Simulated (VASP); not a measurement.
Set up this calculation in VASP 6.6.1, as the native input.

| Item | Value |
| --- | --- |
| Task | single point |
| Functional | LDA |
| Potentials or basis | VASP PAW LDA potentials, release 64 (Sn_d, Se) |
| Cutoff | 500 eV |
| k mesh | 6 × 6 × 2 |
| Occupations | gaussian, width 0.01 eV |
| Spin | no spin polarisation |
| Dipole correction | no |
| Further INCAR settings | ALGO = Normal; EDIFF = 1e-06; NBANDS = 20 |

The structure of SnSe2 lies in POSCAR:

```
SnSe2
1.0
    3.8251638404      0.0000000000      0.0000000000
   -1.9125819202      3.3126890594      0.0000000000
    0.0000000000      0.0000000000      6.2270561301
Sn Se
1 2
Direct
    0.0000000000      0.0000000000      0.0000000000
    0.3333333333      0.6666666667      0.2530760434
    0.6666666667      0.3333333333      0.7469239566
```

The input as run:

INCAR

```
SYSTEM = SnSe2
PREC = Accurate
ENCUT = 500
EDIFF = 1E-6
ISMEAR = 0
SIGMA = 0.01
LREAL = .False.
LASPH = .True.
NELM = 120
ALGO = Normal
ISIF = 2
LWAVE = .False.
LCHARG = .False.
NBANDS = 20
GGA_COMPAT = .False.
```

KPOINTS

```
regular mesh
0
Gamma
  6 6 2
  0 0 0
```

Potentials or basis: VASP PAW LDA potentials, release 64 (Sn_d, Se).

Command:

```console
$ cat potpaw_LDA.64/Sn_d/POTCAR potpaw_LDA.64/Se/POTCAR > POTCAR
$ mpirun -np 1 vasp_std > vasp.out
```

Results of the run:

```json
{
  "Pressure": "-1.5 GPa",
  "Largest force": "0.013 eV/Å",
  "Band gap on the k mesh": "0.67 eV (least direct gap 0.93 eV)"
}
```

Caveat: the k points lie up to 0.50 Å⁻¹ apart; semilocal functionals underestimate gaps, and a narrow one can read as zero; spin-orbit coupling is left out, which moves the levels of the heavy elements.

Run time: 18 s on 1 thread of Intel(R) Xeon(R) Processor (Emerald Rapids) (shared host), peak memory 0.16 GiB.
